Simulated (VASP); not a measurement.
# AgBr (I4/mmm) in VASP: a series of runs

The runs below take AgBr through single point, relaxation of shape and atoms at fixed volume, with PBE.

Program: VASP 6.6.1. These are calculated values, not measurements. Logs are shortened: lines on timing, memory, paths and dates and some standing lists are left out, and cuts for length are marked.

**1. The cell of the first run**

The typed cell holds 2 atoms: a = 4.088 Å, b = 4.088 Å, c = 4.088 Å, α = 119.98°, β = 119.98°, γ = 90.03°.

**2. Single point, PBE (24.16 Å³/atom)**

INCAR

```
SYSTEM = AgBr
PREC = Accurate
ENCUT = 500
EDIFF = 1E-6
ISMEAR = 0
SIGMA = 0.02
LREAL = .False.
LASPH = .True.
NELM = 120
ALGO = Normal
ISIF = 2
LWAVE = .False.
LCHARG = .False.
GGA = PE
NBANDS = 16
GGA_COMPAT = .False.
```

KPOINTS

```
regular mesh
0
Gamma
  10 10 10
  0 0 0
```

POSCAR

```
AgBr
1.0
   -2.0445614637      2.0445614637      2.8901036282
    2.0445614637     -2.0445614637      2.8901036282
    2.0445614637      2.0445614637     -2.8901036282
Ag Br
1 1
Direct
    0.5000000000      0.5000000000      0.0000000000
    0.0000000000      0.0000000000      0.0000000000
```

Potentials or basis: VASP PAW PBE potentials, release 64 (Ag, Br).

Command:

```
cat potpaw_PBE.64/Ag/POTCAR potpaw_PBE.64/Br/POTCAR > POTCAR
mpirun -np 1 vasp_std > vasp.out
```

OUTCAR:

```text
SYSTEM = AgBr
   PREC = Accurate
   ENCUT = 500
   EDIFF = 1E-6
   ISMEAR = 0
   LREAL = .False.
   LASPH = .True.
   NELM = 120
   ISIF = 2
   GGA = PE

 ion  position               nearest neighbor table
   1  0.500  0.500  0.000-   2 2.89   2 2.89   2 2.89   2 2.89   2 2.89   2 2.89
   2  0.000  0.000  0.000-   1 2.89   1 2.89   1 2.89   1 2.89   1 2.89   1 2.89

  LATTYP: Found a body centered tetragonal cell.
 ALAT       =     4.0891229274
 C/A-ratio  =     1.4135567355

  Lattice vectors:

 A1 = (  -2.0445614637,   2.0445614637,   2.8901036282)
 A2 = (   2.0445614637,  -2.0445614637,   2.8901036282)
 A3 = (   2.0445614637,   2.0445614637,  -2.8901036282)

Analysis of symmetry for initial positions (statically):
=====================================================================
 Subroutine PRICEL returns:
 Original cell was already a primitive cell.

 Routine SETGRP: Setting up the symmetry group for a
 body centered tetragonal supercell.

 Subroutine GETGRP returns: Found 16 space group operations
 (whereof 16 operations were pure point group operations)
 out of a pool of 16 trial point group operations.

The static configuration has the point symmetry D_4h.

Analysis of symmetry for dynamics (positions and initial velocities):
=====================================================================
 Subroutine PRICEL returns:
 Original cell was already a primitive cell.

 Routine SETGRP: Setting up the symmetry group for a
 body centered tetragonal supercell.

 Subroutine GETGRP returns: Found 16 space group operations
 (whereof 16 operations were pure point group operations)
 out of a pool of 16 trial point group operations.

The dynamic configuration has the point symmetry D_4h.

 Subroutine INISYM returns: Found 16 space group operations
 (whereof 16 operations are pure point group operations),
 and found     1 'primitive' translations

----------------------------------------------------------------------------------------

                                     Primitive cell

  volume of cell :      48.3252

  direct lattice vectors                    reciprocal lattice vectors
    -2.044561464  2.044561464  2.890103628     0.000000000  0.244551220  0.173004177
     2.044561464 -2.044561464  2.890103628     0.244551220  0.000000000  0.173004177
     2.044561464  2.044561464 -2.890103628     0.244551220  0.244551220  0.000000000

  length of vectors
     4.088173448  4.088173448  4.088173448     0.299559250  0.299559250  0.345847652

  position of ions in fractional coordinates (direct lattice)
     0.500000000  0.500000000  0.000000000
     0.000000000  0.000000000  0.000000000

  ion indices of the primitive-cell ions
   primitive index   ion index
                 1           1
                 2           2

----------------------------------------------------------------------------------------

 KPOINTS: regular mesh

Automatic generation of k-mesh.
 Grid dimensions read from file:
 generate k-points for:   10   10   10

 Generating k-lattice:

  Cartesian coordinates                     Fractional coordinates (reciprocal lattice)
     0.000000000  0.024455122  0.017300418     0.100000000  0.000000000  0.000000000
     0.024455122  0.000000000  0.017300418     0.000000000  0.100000000  0.000000000
     0.024455122  0.024455122  0.000000000     0.000000000  0.000000000  0.100000000

  Length of vectors
     0.029955925  0.029955925  0.034584765

  Shift w.r.t. Gamma in fractional coordinates (k-lattice)
     0.000000000  0.000000000  0.000000000

 Subroutine IBZKPT returns following result:
 ===========================================

 Found    102 irreducible k-points:

 Following reciprocal coordinates:
            Coordinates               Weight
  0.000000  0.000000  0.000000      1.000000
  0.100000 -0.000000  0.000000      8.000000
  0.200000 -0.000000  0.000000      8.000000
  0.300000 -0.000000  0.000000      8.000000
  0.400000 -0.000000  0.000000      8.000000
  0.500000 -0.000000  0.000000      4.000000
[... 16 lines left out ...]
  0.300000  0.300000  0.000000      8.000000
  0.400000  0.300000  0.000000     16.000000
 [... further k-points ...]
   k-points           NKPTS =    102   k-points in BZ     NKDIM =    102   number of bands    NBANDS=     16
   number of dos      NEDOS =    301   number of ions     NIONS =      2
   total plane-waves  NPLWV =  27000
   dimension x,y,z NGX =    30 NGY =   30 NGZ =   30
   dimension x,y,z NGXF=    60 NGYF=   60 NGZF=   60
   ions per type =               1   1
   NGX,Y,Z   is equivalent  to a cutoff of  12.20, 12.20, 12.20 a.u.
   NGXF,Y,Z  is equivalent  to a cutoff of  24.40, 24.40, 24.40 a.u.
 SYSTEM =  AgBr
   PREC   = accura    normal or accurate (medium, high low for compatibility)
   ISTART =      0    job   : 0-new  1-cont  2-samecut
   ICHARG =      2    charge: 1-file 2-atom 10-const
   ISPIN  =      1    spin polarized calculation?
   LNONCOLLINEAR =      F non collinear calculations
   LSORBIT =      F    spin-orbit coupling
   LASPH  =      T    aspherical Exc in radial PAW
   ENCUT  =  500.0 eV  36.75 Ry    6.06 a.u.   7.45  7.45  7.45*2*pi/ulx,y,z
   NELM   =    120;   NELMIN=  2; NELMDL= -5     # of ELM steps
   EDIFF  = 0.1E-05   stopping-criterion for ELM
   LREAL  =      F    real-space projection
   EDIFFG = 0.1E-04   stopping-criterion for IOM
   NSW    =      0    number of steps for IOM
   IBRION =     -1    ionic relax: 0-MD 1-quasi-New 2-CG
   NFREE  =      0    steps in history (QN), initial steepest desc. (CG)
   ISIF   =      2    stress and relaxation
   ISYM   =      2    0-nonsym 1-usesym 2-fastsym
   POTIM  = 0.5000    time-step for ionic-motion
   TEBEG  =    0.0;   TEEND  =   0.0 temperature during run
   PSTRESS=    0.0 pullay stress
   NELECT =      18.0000    total number of electrons
   NUPDOWN=      -1.0000    fix difference up-down
   EMIN   =  10.00;   EMAX   =-10.00  energy-range for DOS
   EFERMI =   0.00;   METHOD = LEGACY
   ISMEAR =     0;   SIGMA  =   0.02  broadening in eV -4-tet -1-fermi 0-gaus
   EFERMI_NEDOS =   21; number of points for ismear=-14 and -15
   IALGO  =     38    algorithm
   IMIX   =      4    mixing-type and parameters
     AMIX     =   0.40;   BMIX     =  1.00
     AMIX_MAG =   1.60;   BMIX_MAG =  1.00
  volume/ion in A,a.u.               =      24.16       163.06
  Fermi-wavevector in a.u.,A,eV,Ry     =   1.177898  2.225905 18.877323  1.387444
  Thomas-Fermi vector in A             =   2.314237
   LORBIT       =      0    0 simple, 1 ext, 2 COOP (PROOUT), +10 PAW based schemes
   GGA     = PE    functional components
   LHFCALC =     F    Hartree Fock is set to
   AEXX    =    0.0000 exact exchange contribution
   IVDW    =     0    specifies the selected vdW correction
   LEPSILON=     F    determine dielectric tensor
   LRPA    =     F    only Hartree local field effects (RPA)
 non-spin polarized calculation
 Gauss-broadening in eV      SIGMA  =   0.02
  energy-cutoff  :      500.00
  volume of cell :       48.33
 maximum number of plane-waves:      1244
 NGX is ok and might be reduce to    30

 number of electron      18.0000004 magnetization

 Free energy of the ion-electron system (eV)
  ---------------------------------------------------
  ext. energy  EPLUGINS =         0.00000000
  ---------------------------------------------------
  free energy    TOTEN  =        -4.99477326 eV

  energy without entropy =       -4.99477326  energy(sigma->0) =       -4.99477326

 E-fermi :   3.4810     XC(G=0):  -9.7502

 val. band max:        3.3585881999   @ k =   0.5000  -0.0000   0.0000
 cond. band min:       4.0338130935   @ k =   0.0000   0.0000   0.0000
 fundamental gap:      0.6752248936
 Fermi energy:         3.4810450942

 k-point     1 :       0.0000    0.0000    0.0000
  band No.  band energies     occupation
      1     -11.5858      2.00000
      2       0.6504      2.00000
      3       0.6504      2.00000
      4       0.6504      2.00000
      5       0.6507      2.00000
      6       0.6514      2.00000
[... 8 lines left out ...]
     15      15.0530      0.00000
     16      15.0530      0.00000

 k-point     2 :       0.1000   -0.0000    0.0000
  band No.  band energies     occupation
      1     -11.5487      2.00000
      2       0.3731      2.00000
      3       0.3738      2.00000
      4       0.4542      2.00000
      5       0.6769      2.00000
      6       0.6775      2.00000
[... 8 lines left out ...]
     15      14.3435      0.00000
     16      14.7052      0.00000

 k-point     3 :       0.2000   -0.0000    0.0000
  band No.  band energies     occupation
      1     -11.4490      2.00000
      2      -0.2547      2.00000
      3      -0.0467      2.00000
      4      -0.0456      2.00000
      5       0.7475      2.00000
      6       0.7479      2.00000
[... 8 lines left out ...]
     15      14.4129      0.00000
     16      14.4919      0.00000

 k-point     4 :       0.3000   -0.0000    0.0000
  band No.  band energies     occupation
      1     -11.3197      2.00000
      2      -1.0183      2.00000
      3      -0.3899      2.00000
      4      -0.3886      2.00000
      5       0.8372      2.00000
      6       0.8373      2.00000
[... 8 lines left out ...]
     15      15.0799      0.00000
     16      15.0809      0.00000
[... 324 lines left out ...]
 k-point    22 :      -0.2000    0.2000    0.0000
  band No.  band energies     occupation
      1     -11.4145      2.00000
      2      -0.7220      2.00000
      3       0.4445      2.00000
      4       0.4458      2.00000
      5       0.5610      2.00000
      6       0.7026      2.00000
[... 8 lines left out ...]
     15      16.7226      0.00000
     16      17.3550      0.00000

 k-point    23 :       0.3000    0.3000    0.0000
  band No.  band energies     occupation
      1     -11.1398      2.00000
      2      -1.2227      2.00000
      3      -0.5843      2.00000
      4      -0.4162      2.00000
      5       0.9119      2.00000
      6       0.9218      2.00000
[... 8 lines left out ...]
     15      15.3470      0.00000
     16      18.4827      0.00000

 k-point    24 :       0.4000    0.3000    0.0000
  band No.  band energies     occupation
      1     -11.1215      2.00000
      2      -0.9947      2.00000
      3      -0.5804      2.00000
      4      -0.4358      2.00000
      5       0.8369      2.00000
      6       0.9725      2.00000
[... 8 lines left out ...]
     15      16.1062      0.00000
     16      18.4816      0.00000

 [... further k-points ...]
[... 5 lines left out ...]
  --------------------------------------------------------------------------------------
  -------------------------------------------------------------------------------------
  Total        0.3726951      0.3726951      0.3768491      0.0000000     -0.0000000      0.0000000
  in kB       12.3563601     12.3563601     12.4940804      0.0000000     -0.0000000      0.0000000
  external PRESSURE =      12.4022669 kB  Pullay stress =       0.0000000 kB

 VOLUME and BASIS-vectors are now :
 -----------------------------------------------------------------------------
  energy-cutoff  :      500.00
  volume of cell :       48.33
      direct lattice vectors                 reciprocal lattice vectors
    -2.044561464  2.044561464  2.890103628     0.000000000  0.244551220  0.173004177
     2.044561464 -2.044561464  2.890103628     0.244551220  0.000000000  0.173004177
     2.044561464  2.044561464 -2.890103628     0.244551220  0.244551220  0.000000000

 POSITION                                       TOTAL-FORCE (eV/Angst)
 -----------------------------------------------------------------------------------
      0.00000      0.00000      2.89010        -0.000000      0.000000     -0.000000
      0.00000      0.00000      0.00000         0.000000     -0.000000      0.000000
 -----------------------------------------------------------------------------------
    total drift:                                0.000000     -0.000000      0.000000

  FREE ENERGIE OF THE ION-ELECTRON SYSTEM (eV)
  ---------------------------------------------------
  free  energy   TOTEN  =        -4.9947732630 eV

  energy  without entropy=       -4.9947732630  energy(sigma->0) =       -4.99477326
```

Run time: 2.3 min. Hardware: 1 thread of AMD EPYC, shared host; peak memory 0.19 GiB.

What came out:

```yaml
Free_energy: -4.9948 eV
Pressure: 1.2 GPa
Band_gap_on_the_k_mesh: 0.68 eV (least direct gap 2.53 eV)
```

Levels at points of the mesh, in eV from the valence-band top:
```csv
k point,band 5,band 6,band 7,band 8,band 9,band 10,band 11,band 12,band 13,band 14
"(0.00, 0.00, 0.00)",-2.71,-2.71,-1.86,-1.86,-1.86,0.68,9.92,9.92,9.92,11.19
"(0.50, 0.00, 0.00)",-2.42,-2.42,-2.09,0.00,0.00,3.79,6.46,6.80,6.80,12.20
"(0.50, 0.50, 0.00)",-2.73,-2.56,-2.32,-2.32,-2.23,1.64,7.09,8.97,10.93,10.94
"(0.50, 0.50, 0.50)",-2.73,-2.56,-2.32,-2.32,-2.23,1.64,7.09,8.98,10.94,10.94
```

Caveat: semilocal functionals underestimate gaps, and a narrow one can read as zero.

**3. Single point, PBE**

This run uses another cell than the first one, of 24.91 Å³/atom.

INCAR

```
PREC = Accurate
ENCUT = 500
EDIFF = 1E-6
ISMEAR = 0
SIGMA = 0.02
LREAL = False
LASPH = True
NELM = 120
ALGO = Normal
ISIF = 2
LWAVE = False
LCHARG = True
GGA = PE
LELF = True
LVHAR = True
NBANDS = 16
GGA_COMPAT = False
```

KPOINTS

```
regular mesh
0
Gamma
  10 10 10
```

POSCAR

```
AgBr
1.0
   -2.0654257768      2.0654257768      2.9195965186
    2.0654257768     -2.0654257768      2.9195965186
    2.0654257768      2.0654257768     -2.9195965186
Ag Br
1 1
Direct
    0.5000000000      0.5000000000      0.0000000000
    0.0000000000      0.0000000000      0.0000000000
```

Potentials or basis: VASP PAW PBE potentials, release 64 (Ag, Br).

Command:

```
cat potpaw_PBE.64/Ag/POTCAR potpaw_PBE.64/Br/POTCAR > POTCAR
mpirun -np 1 vasp_std > vasp.out
```

Run time: 2.5 min. Hardware: 1 thread of AMD EPYC, shared host; peak memory 0.19 GiB.

It converged, with:

```yaml
Free_energy: -5.0003 eV
Pressure: 0.0 GPa
Band_gap_on_the_k_mesh: 0.69 eV (least direct gap 2.44 eV)
```

Levels at points of the mesh, in eV from the valence-band top:
| k point | band 5 | band 6 | band 7 | band 8 | band 9 | band 10 | band 11 | band 12 | band 13 | band 14 |
| --- | --- | --- | --- | --- | --- | --- | --- | --- | --- | --- |
| (0.00, 0.00, 0.00) | -2.59 | -2.59 | -1.75 | -1.75 | -1.75 | 0.69 | 9.93 | 9.93 | 9.93 | 11.25 |
| (0.50, 0.00, 0.00) | -2.32 | -2.32 | -2.00 | 0.00 | 0.00 | 3.88 | 6.29 | 6.86 | 6.86 | 12.13 |
| (0.50, 0.50, 0.00) | -2.58 | -2.45 | -2.23 | -2.23 | -2.16 | 1.71 | 7.15 | 8.85 | 10.79 | 10.80 |
| (0.50, 0.50, 0.50) | -2.58 | -2.45 | -2.23 | -2.23 | -2.16 | 1.71 | 7.15 | 8.86 | 10.79 | 10.79 |

Caveat: semilocal functionals underestimate gaps, and a narrow one can read as zero. A k mesh can miss the band edges.

[end of part 1 of 2]
